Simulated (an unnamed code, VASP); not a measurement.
# One calculation of VBiO4, two programs

```xyz
12
Lattice="-3.6515 3.6515 3.2920 3.6515 -3.6515 3.2920 3.6515 3.6515 -3.2920" Properties=species:S:1:pos:R:3 pbc="T T T"
V     0.0000    0.0000    3.2920
V     3.6515    0.0000    1.6460
Bi    0.0000    3.6515    1.6460
Bi    0.0000    0.0000    0.0000
O     3.6515    2.3246   -1.1028
O     4.9784    0.0000    0.5432
O     0.0000    1.3269    2.1892
O     2.3246    0.0000    0.5432
O     3.6515    1.3269    2.7488
O     1.3269    0.0000    4.3948
O     3.6515   -1.3269    2.7488
O     2.3246    3.6515    1.1028
```

Alike in both runs: task electric field gradients; functional PBE; k mesh 4 × 4 × 4; occupations fermi-dirac, width 0.15 eV; no spin polarisation.

|  | VASP | unnamed code |
| --- | --- | --- |
| version | VASP 6.6.1 | unnamed code |
| potentials or method | VASP PAW PBE potentials, release 64 (V_sv, Bi_d, O_h) | plane-wave PAW, scalar-relativistic |
| plane-wave cutoff (eV) | 1000 | 420 |
| valence electrons in the cell | 104 | 104 |

|  | VASP | unnamed code | unnamed code less VASP |
| --- | --- | --- | --- |
| rms of the force components (eV/Å) | 0.043 | 0.006 | -0.0378 |
| size of Vzz on the site where it differs most (V/Å²) | 126.6 | 138.5 | +11.94 |

Atom by atom the forces differ by 0.039 eV/Å (rms over components).

Spin-orbit coupling is off throughout.

Run times:

- unnamed code: 16 s of wall time on 1 thread of an Intel Xeon at 2.7 GHz, started by `dft run input.yaml --threads 1 --pin off --max-ram 3072MiB --backend cpu --events-out ev --progress --plain --runs-dir out`.

Each time is that of a single run on a shared host, so it is rough. A time includes anything else that the run computed. The unnamed code was a development build. These times show the scale of the cost.
